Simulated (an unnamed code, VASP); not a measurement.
**One calculation of Co, two programs**

```
CELL_PARAMETERS angstrom
-2.16874 2.16874 1.18309
2.16874 -2.16874 1.18309
2.16874 2.16874 -1.18309
ATOMIC_POSITIONS crystal
Co 0.00000 0.00000 0.00000
Co 0.75000 0.25000 0.50000
```

Alike in both runs: task single point; functional PBE; k mesh 8 × 8 × 8; occupations gaussian, width 0.1 eV; collinear spin.

```csv
,VASP,unnamed code
version,VASP 6.6.1,unnamed code
potentials or method,"VASP PAW PBE potentials, release 64 (Co_sv)","scalar-relativistic, plane waves, PAW"
plane-wave cutoff (eV),690,420
valence electrons in the cell,34,34
```

|  | VASP | unnamed code | unnamed code less VASP |
| --- | --- | --- | --- |
| gap on the k mesh at the Fermi level (eV) | none | none | - |
| pressure (GPa) | 15.9 | 17.2 | +1.30 |
| traceless stress, the component that is largest in VASP (GPa) | -4.85 | -4.81 | +0.039 |
| net moment per atom (μB) | 1.74 | 1.74 | +0.001 |
| size of the moment on the site where the two differ most (μB) | 1.75 | 1.76 | +0.005 |

Site moments also hang on the region over which each program counts them. A gap of «none» marks a metal or a gap that the smearing closes. The functional is the same, so the differences come from potentials, cutoffs and numerics.

The k mesh is coarse, so the values compare programs but aren't converged.
